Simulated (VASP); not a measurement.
# V3F (Fm-3m) in VASP: notebook, part 2 of 2

VASP 6.6.1. The steps go on from the part before.

### 3 Single point, PBE

Input file INCAR:

```
SYSTEM = V3F
  PREC = Accurate
  ENCUT = 520
  EDIFF = 1E-6
  ISMEAR = 0
  SIGMA = 0.1
  LREAL = .FALSE.
  LASPH = .TRUE.
  NELM = 100
  ALGO = Normal
  ISIF = 2
  LWAVE = .FALSE.
  LCHARG = .FALSE.
  GGA = PE
  NBANDS = 31
```

Input file KPOINTS:

```
Automatic mesh
0
G
  14 14 14
  0 0 0
```

Input file POSCAR:

```
V3F
1.0
    0.0000000000      2.9547216341      2.9547216341
    2.9547216341      0.0000000000      2.9547216341
    2.9547216341      2.9547216341      0.0000000000
V F
3 1
Direct
    0.5000000000      0.5000000000      0.5000000000
    0.2500000000      0.2500000000      0.2500000000
    0.7500000000      0.7500000000      0.7500000000
    0.0000000000      0.0000000000      0.0000000000
```

Potentials or basis: VASP PAW PBE potentials, release 64 (V_sv, F).

Started as:

```
> cat potpaw_PBE.64/V_sv/POTCAR potpaw_PBE.64/F/POTCAR > POTCAR
> mpirun -np 1 vasp_std > vasp.out
```

OUTCAR:

```text
SYSTEM = V3F
   PREC = Accurate
   ENCUT = 520
   EDIFF = 1E-6
   ISMEAR = 0
   LREAL = .FALSE.
   LASPH = .TRUE.
   NELM = 100
   ISIF = 2
   GGA = PE

 ion  position               nearest neighbor table
   1  0.500  0.500  0.500-   2 2.56   2 2.56   2 2.56   2 2.56   3 2.56   3 2.56   3 2.56   3 2.56

   2  0.250  0.250  0.250-   1 2.56   1 2.56   1 2.56   1 2.56
   3  0.750  0.750  0.750-   1 2.56   1 2.56   1 2.56   1 2.56
   4  0.000  0.000  0.000-

  LATTYP: Found a face centered cubic cell.
 ALAT       =     5.9094432682

[... 1012 lines left out ...]
  Direction    XX          YY          ZZ          XY          YZ          ZX
  --------------------------------------------------------------------------------------
  -------------------------------------------------------------------------------------
  Total        0.0181653      0.0181653      0.0181653     -0.0000000      0.0000000     -0.0000000
  in kB        0.5641240      0.5641240      0.5641240     -0.0000000      0.0000000     -0.0000000
  external PRESSURE =       0.5641240 kB  Pullay stress =       0.0000000 kB

 VOLUME and BASIS-vectors are now :
 -----------------------------------------------------------------------------
  energy-cutoff  :      520.00
  volume of cell :       51.59
      direct lattice vectors                 reciprocal lattice vectors
     0.000000000  2.954721634  2.954721634    -0.169220679  0.169220679  0.169220679
     2.954721634  0.000000000  2.954721634     0.169220679 -0.169220679  0.169220679
     2.954721634  2.954721634  0.000000000     0.169220679  0.169220679 -0.169220679

 POSITION                                       TOTAL-FORCE (eV/Angst)
 -----------------------------------------------------------------------------------
      2.95472      2.95472      2.95472        -0.000000     -0.000000     -0.000000
      1.47736      1.47736      1.47736         0.000000      0.000000      0.000000
      4.43208      4.43208      4.43208        -0.000000     -0.000000     -0.000000
      0.00000      0.00000      0.00000        -0.000000     -0.000000     -0.000000
 -----------------------------------------------------------------------------------
    total drift:                               -0.000000     -0.000000      0.000000

  FREE ENERGIE OF THE ION-ELECTRON SYSTEM (eV)
  ---------------------------------------------------
  free  energy   TOTEN  =       -27.4812696005 eV

  energy  without entropy=      -27.4528569755  energy(sigma->0) =      -27.46706329
```

OSZICAR:

```text
N       E                     dE             d eps       ncg     rms          rms(c)
DAV:   1     0.643591009678E+03    0.64359E+03   -0.27151E+04  6448   0.170E+03
DAV:   2     0.778265136503E+01   -0.63581E+03   -0.61592E+03  6665   0.556E+02
DAV:   3    -0.301885142552E+02   -0.37971E+02   -0.35991E+02  9050   0.139E+02
DAV:   4    -0.310783324693E+02   -0.88982E+00   -0.88249E+00  7033   0.187E+01
DAV:   5    -0.310900112634E+02   -0.11679E-01   -0.11670E-01  7580   0.250E+00    0.256E+01
DAV:   6    -0.355219667247E+02   -0.44320E+01   -0.75672E+01  8855   0.710E+01    0.269E+01
DAV:   7    -0.281413090106E+02    0.73807E+01   -0.42656E+01  8411   0.393E+01    0.112E+01
DAV:   8    -0.277951672414E+02    0.34614E+00   -0.10809E+01  8146   0.217E+01    0.683E+00
DAV:   9    -0.274974198587E+02    0.29775E+00   -0.87997E-01  8819   0.678E+00    0.226E+00
DAV:  10    -0.275161287453E+02   -0.18709E-01   -0.56951E-01  8348   0.481E+00    0.223E+00
DAV:  11    -0.274811527796E+02    0.34976E-01   -0.14733E-01  8453   0.332E+00    0.256E-01
DAV:  12    -0.274814394736E+02   -0.28669E-03   -0.52648E-03  6935   0.541E-01    0.164E-01
DAV:  13    -0.274813263031E+02    0.11317E-03   -0.18102E-03  8286   0.289E-01    0.857E-02
DAV:  14    -0.274812941892E+02    0.32114E-04   -0.57557E-05  7208   0.711E-02    0.557E-02
DAV:  15    -0.274812708793E+02    0.23310E-04   -0.16058E-04  8209   0.908E-02    0.128E-02
DAV:  16    -0.274812695720E+02    0.13074E-05   -0.10100E-05  6337   0.262E-02    0.354E-03
DAV:  17    -0.274812696005E+02   -0.28506E-07   -0.43469E-07  3819   0.575E-03
   1 F= -.27481270E+02 E0= -.27467063E+02  d E =-.284126E-01
```

stdout:

```text
POSCAR found type information on POSCAR V F
 POSCAR found :  2 types and       4 ions
 scaLAPACK will be used
 LDA part: xc-table for (Slater+PW92), standard interpolation
 POSCAR, INCAR and KPOINTS ok, starting setup
 FFT: planning ... GRIDC
 FFT: planning ... GRID_SOFT
 FFT: planning ... GRID
 WAVECAR not read
 entering main loop
```

Run time: 2 min. Hardware: 1 thread of AMD EPYC 9R14 (Zen 4), shared host; peak memory 0.23 GiB.

Results:

* Free energy: -27.4813 eV
* Pressure: 0.1 GPa
* Band gap on the k mesh: zero (bands 23 and 24 overlap by 0.17 eV)

Caveat: the run has no spin polarisation. With open d or f shells a metallic result of PBE can be an artefact of self-interaction; +U or a hybrid may open a gap.

### 4 Single point, PBE, collinear spin, ferromagnetic start

This run uses another cell than the first one, of 16.54 Å³/atom.

Input file INCAR:

```
SYSTEM = V3F
PREC = Accurate ; ENCUT = 520
EDIFF = 1E-6 ; ISMEAR = 0
SIGMA = 0.1 ; LREAL = .False.
LASPH = .True. ; NELM = 150
ALGO = Normal ; ISIF = 2
LWAVE = .False. ; LCHARG = .True.
ISPIN = 2 ; MAGMOM = 2 2 2 0
LORBIT = 11 ; LMAXMIX = 4
GGA = PE ; LELF = .True.
LVHAR = .True. ; NBANDS = 35
```

Input file KPOINTS:

```
Automatic mesh
0
Gamma
  6 6 6
  0 0 0
```

Input file POSCAR:

```
V3F
1.0
    0.0000000000      3.2099406200      3.2099406200
    3.2099406200      0.0000000000      3.2099406200
    3.2099406200      3.2099406200      0.0000000000
V F
3 1
Direct
    0.5000000000      0.5000000000      0.5000000000
    0.2500000000      0.2500000000      0.2500000000
    0.7500000000      0.7500000000      0.7500000000
    0.0000000000      0.0000000000      0.0000000000
```

Started as:

```
> cat potpaw_PBE.64/V_sv/POTCAR potpaw_PBE.64/F/POTCAR > POTCAR
> mpirun -np 1 vasp_std > vasp.out
```

Run time: 91 s. Hardware: 1 thread of AMD EPYC 9R14 (Zen 4), shared host; peak memory 0.23 GiB.

It converged, with:

* Free energy: -26.6147 eV
* Pressure: -14.2 GPa
* Net moment: 3.24 μB per cell
* Site moments: V -1.04, +1.82 (each value once); F +0.08 μB
* Valence electrons inside the program's atomic spheres: V 11.48, 11.28 (each value once); F 5.97

Levels at points of the mesh, in eV from the Fermi level:
Spin up:
| k point | band 23 | band 24 | band 25 | band 26 | band 27 | band 28 |
| --- | --- | --- | --- | --- | --- | --- |
| (0.00, 0.00, 0.00) | -0.23 | -0.23 | -0.23 | 1.33 | 1.33 | 1.35 |
| (0.50, 0.00, 0.00) | -0.47 | -0.13 | -0.13 | 0.00 | 0.00 | 0.11 |
| (0.50, 0.50, 0.00) | -0.62 | -0.03 | -0.03 | 0.70 | 1.29 | 1.46 |
Spin down:
```
           k point  band 18  band 19  band 20  band 21  band 22  band 23  band 24  band 25
(0.00, 0.00, 0.00)    -0.99    -0.99    -0.33    -0.33    -0.33     0.85     0.85     0.85
(0.50, 0.00, 0.00)    -0.69    -0.51    -0.51    -0.38     0.31     0.31     0.58     0.58
(0.50, 0.50, 0.00)    -1.44    -0.53    -0.25    -0.25    -0.12     0.45     0.70     1.52
```

Caveat: the cell stands under tension.

### 5 Summary

| spin | cell | k mesh | gap on the mesh (eV) | pressure (GPa) | moment (μB) |
| --- | --- | --- | --- | --- | --- |
| collinear, ferromagnetic start | a = 4.181 Å, angles 60.0°, 4 atoms | 6 × 6 × 6 | none | 0.2 | 0.94 |
| off | a = 4.179 Å, angles 60.0°, 4 atoms | 14 × 14 × 14 | none | 0.1 | - |
| collinear, ferromagnetic start | a = 4.540 Å, angles 60.0°, 4 atoms | 6 × 6 × 6 | none | -14.2 | 3.24 |

Alike in all rows: task single point; level PBE; potentials or basis VASP PAW PBE potentials, release 64 (V_sv, F); cutoff (eV) 520; smearing gaussian 0.1 eV.

Caveats: a moment this small can come from the mesh or the smearing (at least some runs); the cell stands under tension (at least some runs).

Total energies depend on the potentials used, so only differences within one code and one set of settings carry meaning.
